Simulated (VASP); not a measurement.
Write the native input for VASP 6.6.1 that does the following.

| Quantity | Value |
| --- | --- |
| Task | single point |
| Functional | LDA |
| Potentials or basis | VASP PAW LDA potentials, release 64 (Ga_d, N) |
| Cutoff | 520 eV |
| k mesh | 10 × 10 × 3 |
| Occupations | gaussian, width 0.05 eV |
| Spin | no spin polarisation |
| Dipole correction | no |
| Further INCAR settings | ALGO = Normal; EDIFF = 1e-06; NBANDS = 46 |

The structure of GaN lies in POSCAR:

```
GaN
1.0
   -3.1799996605      0.0000000000      0.0000000000
   -1.5899998302     -2.7539604900      0.0000000000
   -3.5774996180     -2.0654703675     10.3320000000
Ga N
4 4
Direct
   -0.3463541667     -0.3463541667      0.9062500000
    0.0286458333      0.0286458333      0.4062500000
    0.5494791667      0.5494791667      0.1562500000
    0.1744791667      0.1744791667      0.6562500000
    0.2630208333      0.2630208333      0.0937500000
   -0.1119791667     -0.1119791667      0.5937500000
    0.4088541667      0.4088541667      0.3437500000
    0.0338541667      0.0338541667      0.8437500000
```

These files were run (other wordings do the same):

INCAR

```
ALGO = Normal ; EDIFF = 1E-6
ENCUT = 520 ; GGA = CA
ISIF = 2 ; ISMEAR = 0
LASPH = T ; LCHARG = F
LREAL = F ; LWAVE = F
NBANDS = 46 ; NELM = 80
PREC = Accurate ; SIGMA = 0.05
```

KPOINTS

```
k-points
0
Gamma
  10 10 3
```

Potentials or basis: VASP PAW LDA potentials, release 64 (Ga_d, N).

The run is started by

```sh
$ cat potpaw_LDA.64/Ga_d/POTCAR potpaw_LDA.64/N/POTCAR > POTCAR
$ mpirun -np 1 vasp_std > vasp.out
```

It gave:

The pressure is -4.9 GPa. The largest force is 0.956 eV/Å and the band gap on the k mesh is 1.39 eV, direct.

Run time: 5.6 min on 1 thread of Intel(R) Xeon(R) Platinum 8259CL CPU @ 2.50GHz (Skylake/Cascade Lake) (shared host), peak memory 0.35 GiB.
